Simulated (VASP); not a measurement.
**MgSe: single point with slater exchange, lda correlation**

The system is MgSe.

```xyz
2
Lattice="0.0000 2.8875 2.8875 2.8875 0.0000 2.8875 2.8875 2.8875 0.0000" Properties=species:S:1:pos:R:3 pbc="T T T"
Mg    0.0000    0.0000    0.0000
Se    1.4438    1.4438    1.4438
```

- Program: VASP 6.6.1
- Task: single point
- Functional: slater exchange, lda correlation
- Potentials or basis: VASP PAW PBE potentials, release 64 (Mg, Se)
- Cutoff: 600 eV
- k mesh: 5 × 5 × 5
- Occupations: gaussian, width 0.01 eV
- Spin: no spin polarisation

- Pressure: 3.0 GPa
- Band gap on the k mesh: 2.78 eV

Levels at points of the mesh, in eV from the valence-band top:
```
           k point  band 1  band 2  band 3  band 4  band 5  band 6  band 7  band 8
(0.00, 0.00, 0.00)  -11.97    0.00    0.00    0.00    2.78    7.22    7.22    7.22
```

Run time: 9.4 s on 1 thread of AMD EPYC 7R13 Processor (Zen 3), on a shared host, peak memory 0.16 GiB.

Caveat: the cell stands under pressure; the PAW data sets were made with another functional, which shifts forces and pressure a little.
